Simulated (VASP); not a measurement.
Rh, 1 atom in the cell. Symmetry: Fm-3m, No. 225, cubic system. Conventional cell: a = 3.754 Å, b = 3.754 Å, c = 3.754 Å, α = 90.00°, β = 90.00°, γ = 90.00°. Rh (site symmetry m-3m) has 12 Rh at 2.65 Å within 3.5 Å. 

| Property | Result |
| --- | --- |
| Program | VASP 6.6.1 |
| Task | single point |
| Functional | LDA |
| Potentials or basis | VASP PAW LDA potentials, release 64 (Rh_pv) |
| Cutoff | 500 eV |
| k mesh | 18 × 18 × 18 |
| Occupations | gaussian, width 0.1 eV |
| Spin | no spin polarisation |
| Dipole correction | no |
| Further INCAR settings | ALGO = Normal; EDIFF = 1e-06; NBANDS = 14 |

Potentials or basis: VASP PAW LDA potentials, release 64 (Rh_pv).

Command:

```sh
$ cat potpaw_LDA.64/Rh_pv/POTCAR > POTCAR
$ mpirun -np 1 vasp_std > vasp.out
```

Hardware: 1 thread of Intel Xeon 8481C (shared host).

Q: Estimate the wall time of this run.

A: It took 26 s on 1 thread of Intel Xeon 8481C (shared host), peak memory 0.14 GiB. Counts: scf iterations 11, k points 195.
